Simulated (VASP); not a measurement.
Rh, 1 atom in the cell. It takes space group Fm-3m (No. 225, cubic). Conventional cell: a = 3.942 Å, b = 3.942 Å, c = 3.942 Å, α = 90.00°, β = 90.00°, γ = 90.00°. Rh (site symmetry m-3m) has 12 Rh at 2.79 Å within 3.7 Å. 

| Item | Value |
| --- | --- |
| Program | VASP 6.6.1 |
| Task | single point |
| Functional | PBE |
| Potentials or basis | VASP PAW PBE potentials, release 64 (Rh_pv) |
| Cutoff | 500 eV |
| k mesh | 18 × 18 × 18 |
| Occupations | gaussian, width 0.1 eV |
| Spin | no spin polarisation |
| Dipole correction | no |
| Further INCAR settings | ALGO = Normal; EDIFF = 1e-06; NBANDS = 14 |

Potentials or basis: VASP PAW PBE potentials, release 64 (Rh_pv).

Run with:

```bash
$ cat potpaw_PBE.64/Rh_pv/POTCAR > POTCAR
$ mpirun -np 1 vasp_std > vasp.out
```

Hardware: 1 thread of Intel Xeon 8481C, on a shared host.

Task: How long does it take, and how much memory?

Result: It took 27 s on 1 thread of Intel Xeon 8481C (shared host), peak memory 0.15 GiB. Counts: scf iterations 11, k points 195.
